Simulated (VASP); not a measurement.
# Fe (Fm-3m) in VASP: single point with revPBE

Aim: the single point of Fe with revPBE.

Program: VASP 6.6.1. These are calculated values, not measurements. Logs are shortened: lines on timing, memory, paths and dates and some standing lists are left out, and cuts for length are marked.

### Step 1. The cell of the first run

It takes space group Fm-3m (No. 225, cubic). Conventional cell: a = 3.569 Å, b = 3.569 Å, c = 3.569 Å, α = 90.00°, β = 90.00°, γ = 90.00°. Within 3.3 Å of Fe (site symmetry m-3m) lie 12 Fe at 2.52 Å.

This isn't the form of Fe at room conditions, which is bcc.

### Step 2. Single point, revPBE, collinear spin, ferromagnetic start (11.36 Å³/atom)

File INCAR:

```
ALGO     = All            # electronic algorithm
EDIFF    = 1E-6           # SCF threshold, eV
ENCUT    = 540            # plane-wave cutoff, eV
GGA      = RE             # functional
GGA_COMPAT= F            
ISEARCH  = 1            
ISIF     = 2              # what is computed and relaxed
ISMEAR   = -1             # smearing method
ISPIN    = 2              # spin polarisation
KPAR     = 4            
LASPH    = T              # aspherical terms in the spheres
LCHARG   = F              # write CHGCAR
LMAXMIX  = 4              # l up to which the mixer works
LORBIT   = 11             # projections on sites
LREAL    = F              # projectors in reciprocal space
LWAVE    = F              # write WAVECAR
MAGMOM   = 2.687          # initial moments
NBANDS   = 14             # bands
NELM     = 300            # most SCF steps
PREC     = Accurate       # precision mode
SIGMA    = 0.05           # smearing width, eV
```

File KPOINTS:

```
k-points
0
Gamma
  17 17 17
```

File POSCAR:

```
Fe
1.0
    0.0000000000      1.7843785044      1.7843785044
    1.7843785044      0.0000000000      1.7843785044
    1.7843785044      1.7843785044      0.0000000000
Fe
1
Direct
    0.0000000000      0.0000000000      0.0000000000
```

Potentials or basis: VASP PAW PBE potentials, release 64 (Fe).

Launch:

```console
cat potpaw_PBE.64/Fe/POTCAR > POTCAR
mpirun -np 4 vasp_std > vasp.out
```

OUTCAR:

```text
EDIFF = 1E-6
   ENCUT = 540
   GGA = RE
   ISIF = 2
   ISMEAR = -1
   ISPIN = 2
   LASPH = T
   LORBIT = 11
   LREAL = F
   NELM = 300
   PREC = Accurate

 ion  position               nearest neighbor table
   1  0.000  0.000  0.000-

  LATTYP: Found a face centered cubic cell.
 ALAT       =     3.5687570088

  Lattice vectors:

 A1 = (   0.0000000000,   1.7843785044,   1.7843785044)
 A2 = (   1.7843785044,   0.0000000000,   1.7843785044)
 A3 = (   1.7843785044,   1.7843785044,   0.0000000000)

Analysis of symmetry for initial positions (statically):
=====================================================================
 Subroutine PRICEL returns:
 Original cell was already a primitive cell.

 Routine SETGRP: Setting up the symmetry group for a
 face centered cubic supercell.

 Subroutine GETGRP returns: Found 48 space group operations
 (whereof 48 operations were pure point group operations)
 out of a pool of 48 trial point group operations.

The static configuration has the point symmetry O_h .

Analysis of symmetry for dynamics (positions and initial velocities):
=====================================================================
 Subroutine PRICEL returns:
 Original cell was already a primitive cell.

 Routine SETGRP: Setting up the symmetry group for a
 face centered cubic supercell.

 Subroutine GETGRP returns: Found 48 space group operations
 (whereof 48 operations were pure point group operations)
 out of a pool of 48 trial point group operations.

The dynamic configuration has the point symmetry O_h .

Analysis of structural, dynamic, and magnetic symmetry:
=====================================================================
 Subroutine PRICEL returns:
 Original cell was already a primitive cell.

 Routine SETGRP: Setting up the symmetry group for a
 face centered cubic supercell.

 Subroutine GETGRP returns: Found 48 space group operations
 (whereof 48 operations were pure point group operations)
 out of a pool of 48 trial point group operations.

The overall configuration has the point symmetry O_h .

 Subroutine INISYM returns: Found 48 space group operations
 (whereof 48 operations are pure point group operations),
 and found     1 'primitive' translations

----------------------------------------------------------------------------------------

                                     Primitive cell

  volume of cell :      11.3629

  direct lattice vectors                    reciprocal lattice vectors
     0.000000000  1.784378504  1.784378504    -0.280209607  0.280209607  0.280209607
     1.784378504  0.000000000  1.784378504     0.280209607 -0.280209607  0.280209607
     1.784378504  1.784378504  0.000000000     0.280209607  0.280209607 -0.280209607

  length of vectors
     2.523492281  2.523492281  2.523492281     0.485337277  0.485337277  0.485337277

  position of ions in fractional coordinates (direct lattice)
     0.000000000  0.000000000  0.000000000

  ion indices of the primitive-cell ions
   primitive index   ion index
                 1           1

----------------------------------------------------------------------------------------

 KPOINTS: k-points

Automatic generation of k-mesh.
 Grid dimensions read from file:
 generate k-points for:   17   17   17

 Generating k-lattice:

  Cartesian coordinates                     Fractional coordinates (reciprocal lattice)
    -0.016482918  0.016482918  0.016482918     0.058823529  0.000000000  0.000000000
     0.016482918 -0.016482918  0.016482918     0.000000000  0.058823529  0.000000000
     0.016482918  0.016482918 -0.016482918     0.000000000  0.000000000  0.058823529

  Length of vectors
     0.028549252  0.028549252  0.028549252

  Shift w.r.t. Gamma in fractional coordinates (k-lattice)
     0.000000000  0.000000000  0.000000000

 Subroutine IBZKPT returns following result:
 ===========================================

 Found    165 irreducible k-points:

 Following reciprocal coordinates:
            Coordinates               Weight
  0.000000  0.000000  0.000000      1.000000
  0.058824  0.000000  0.000000      8.000000
  0.117647  0.000000  0.000000      8.000000
  0.176471  0.000000  0.000000      8.000000
  0.235294  0.000000  0.000000      8.000000
  0.294118  0.000000  0.000000      8.000000
[... 16 lines left out ...]
 -0.176471  0.058824  0.000000     24.000000
 -0.117647  0.058824  0.000000     24.000000
 [... further k-points ...]
   k-points           NKPTS =    165   k-points in BZ     NKDIM =    165   number of bands    NBANDS=     14
   number of dos      NEDOS =    301   number of ions     NIONS =      1
   total plane-waves  NPLWV =   8000
   dimension x,y,z NGX =    20 NGY =   20 NGZ =   20
   dimension x,y,z NGXF=    40 NGYF=   40 NGZF=   40
   ions per type =               1
   NGX,Y,Z   is equivalent  to a cutoff of  13.18, 13.18, 13.18 a.u.
   NGXF,Y,Z  is equivalent  to a cutoff of  26.35, 26.35, 26.35 a.u.
 SYSTEM =  unknown system
   PREC   = accura    normal or accurate (medium, high low for compatibility)
   ISTART =      0    job   : 0-new  1-cont  2-samecut
   ICHARG =      2    charge: 1-file 2-atom 10-const
   ISPIN  =      2    spin polarized calculation?
   LNONCOLLINEAR =      F non collinear calculations
   LSORBIT =      F    spin-orbit coupling
   LASPH  =      T    aspherical Exc in radial PAW
   ENCUT  =  540.0 eV  39.69 Ry    6.30 a.u.   4.78  4.78  4.78*2*pi/ulx,y,z
   NELM   =    300;   NELMIN=  2; NELMDL= -5     # of ELM steps
   EDIFF  = 0.1E-05   stopping-criterion for ELM
   LREAL  =      F    real-space projection
   EDIFFG = 0.1E-04   stopping-criterion for IOM
   NSW    =      0    number of steps for IOM
   IBRION =     -1    ionic relax: 0-MD 1-quasi-New 2-CG
   NFREE  =      0    steps in history (QN), initial steepest desc. (CG)
   ISIF   =      2    stress and relaxation
   ISYM   =      2    0-nonsym 1-usesym 2-fastsym
   POTIM  = 0.5000    time-step for ionic-motion
   TEBEG  =    0.0;   TEEND  =   0.0 temperature during run
   PSTRESS=    0.0 pullay stress
   NELECT =       8.0000    total number of electrons
   NUPDOWN=      -1.0000    fix difference up-down
   EMIN   =  10.00;   EMAX   =-10.00  energy-range for DOS
   EFERMI =   0.00;   METHOD = LEGACY
   ISMEAR =    -1;   SIGMA  =   0.05  broadening in eV -4-tet -1-fermi 0-gaus
   EFERMI_NEDOS =   21; number of points for ismear=-14 and -15
   IALGO  =     58    algorithm
   IMIX   =      4    mixing-type and parameters
     AMIX     =   0.40;   BMIX     =  1.00
     AMIX_MAG =   1.60;   BMIX_MAG =  1.00
  volume/ion in A,a.u.               =      11.36        76.68
  Fermi-wavevector in a.u.,A,eV,Ry     =   1.456379  2.752158 28.858512  2.121041
  Thomas-Fermi vector in A             =   2.573304
   LORBIT       =     11    0 simple, 1 ext, 2 COOP (PROOUT), +10 PAW based schemes
   GGA     = RE    functional components
   LHFCALC =     F    Hartree Fock is set to
   AEXX    =    0.0000 exact exchange contribution
   IVDW    =     0    specifies the selected vdW correction
   LEPSILON=     F    determine dielectric tensor
   LRPA    =     F    only Hartree local field effects (RPA)
 spin polarized calculation
  energy-cutoff  :      540.00
  volume of cell :       11.36
 maximum number of plane-waves:       334
   NGX =  9   NGY =  9   NGZ =  9

 number of electron       7.9999996 magnetization       2.4783086

 Free energy of the ion-electron system (eV)
  ---------------------------------------------------
  ext. energy  EPLUGINS =         0.00000000
  ---------------------------------------------------
  free energy    TOTEN  =        -7.68873223 eV

  energy without entropy =       -7.67826288  energy(sigma->0) =       -7.68349756

 E-fermi :   6.0658     XC(G=0): -13.0363

 val. band max:        6.0662097807   @ k =   0.1176   0.0000   0.0000
 cond. band min:       6.0700259123   @ k =   0.3529   0.0588   0.0000
 fundamental gap:      0.0038161316
 Fermi energy:         6.0657661021

 spin component 1

 k-point     1 :       0.0000    0.0000    0.0000
  band No.  band energies     occupation
      1      -2.5330      1.00000
      2       3.6273      1.00000
      3       3.6273      1.00000
      4       3.6273      1.00000
      5       4.6994      1.00000
      6       4.6994      1.00000
      7      28.3645      0.00000
      8      32.8412      0.00000
      9      32.8412      0.00000
     10      32.8412      0.00000
     11      35.8479      0.00000
     12      35.8479      0.00000
     13      35.8479      0.00000
     14      38.2409      0.00000
[... 375 lines left out ...]
 k-point    24 :      -0.1176    0.0588    0.0000
  band No.  band energies     occupation
      1      -1.6985      1.00000
      2       3.3769      1.00000
      3       3.8174      1.00000
      4       3.8196      1.00000
      5       4.5312      1.00000
      6       4.7663      1.00000
      7      25.9541      0.00000
      8      28.3350      0.00000
      9      31.4573      0.00000
     10      33.4647      0.00000
     11      35.3267      0.00000
     12      36.3367      0.00000
     13      39.5540      0.00000
     14      40.2872      0.00000

 [... further k-points ...]

 spin component 2

 k-point     1 :       0.0000    0.0000    0.0000
  band No.  band energies     occupation
      1      -2.3177      1.00000
      2       5.9211      0.94962
      3       5.9212      0.94956
      4       5.9212      0.94955
      5       7.6479      0.00000
      6       7.6480      0.00000
      7      27.9617      0.00000
      8      33.1741      0.00000
      9      33.1741      0.00000
     10      33.1741      0.00000
     11      36.5438      0.00000
     12      36.5438      0.00000
     13      36.5438      0.00000
     14      37.5800      0.00000
[... 375 lines left out ...]
 k-point    24 :      -0.1176    0.0588    0.0000
  band No.  band energies     occupation
      1      -1.4745      1.00000
      2       5.5688      0.99995
      3       6.1455      0.17506
      4       6.1457      0.17391
      5       7.4235      0.00000
      6       7.6834      0.00000
      7      26.3111      0.00000
      8      28.5186      0.00000
      9      31.7387      0.00000
     10      33.8809      0.00000
     11      35.4655      0.00000
     12      36.9118      0.00000
     13      39.7365      0.00000
     14      41.4597      0.00000

 [... further k-points ...]
[... 5 lines left out ...]
  --------------------------------------------------------------------------------------
  -------------------------------------------------------------------------------------
  Total        0.9817707      0.9817707      0.9817707     -0.0000000     -0.0000000     -0.0000000
  in kB      138.4298366    138.4298366    138.4298366     -0.0000000     -0.0000000     -0.0000000
  external PRESSURE =     138.4298366 kB  Pullay stress =       0.0000000 kB

 VOLUME and BASIS-vectors are now :
 -----------------------------------------------------------------------------
  energy-cutoff  :      540.00
  volume of cell :       11.36
      direct lattice vectors                 reciprocal lattice vectors
     0.000000000  1.784378504  1.784378504    -0.280209607  0.280209607  0.280209607
     1.784378504  0.000000000  1.784378504     0.280209607 -0.280209607  0.280209607
     1.784378504  1.784378504  0.000000000     0.280209607  0.280209607 -0.280209607

 POSITION                                       TOTAL-FORCE (eV/Angst)
 -----------------------------------------------------------------------------------
      0.00000      0.00000      0.00000        -0.000000     -0.000000     -0.000000
 -----------------------------------------------------------------------------------
    total drift:                                0.000000      0.000000      0.000000

  FREE ENERGIE OF THE ION-ELECTRON SYSTEM (eV)
  ---------------------------------------------------
  free  energy   TOTEN  =        -7.6887322256 eV

  energy  without entropy=       -7.6782584554  energy(sigma->0) =       -7.68349534

 total charge

# of ion       s       p       d       tot
------------------------------------------
    1        0.494   0.546   6.226   7.266

 magnetization (x)

# of ion       s       p       d       tot
------------------------------------------
    1       -0.020  -0.054   2.543   2.469
```

Run time: 71 s. Hardware: 4 MPI ranks of Intel Xeon Platinum 8259CL at 2.50GHz (Skylake/Cascade Lake), shared host; peak memory 0.2 GiB.

Results:

```yaml
Free_energy: -7.6887 eV
Pressure: 13.8 GPa
Net_moment: 2.48 μB per cell
Site_moments: Fe +2.47 μB
Valence_electrons_inside_the_program's_atomic_spheres: Fe 7.27
```

Levels at points of the mesh, in eV from the Fermi level:
Spin up:
```csv
k point,band 3,band 4,band 5,band 6,band 7,band 8
"(0.00, 0.00, 0.00)",-2.44,-2.44,-1.37,-1.37,22.30,26.78
```
Spin down:
| k point | band 1 | band 2 | band 3 | band 4 | band 5 | band 6 | band 7 |
| --- | --- | --- | --- | --- | --- | --- | --- |
| (0.00, 0.00, 0.00) | -8.38 | -0.14 | -0.14 | -0.14 | 1.58 | 1.58 | 21.90 |

Caveat: the cell stands under pressure; the PAW data sets were made with another functional, which shifts forces and pressure a little.
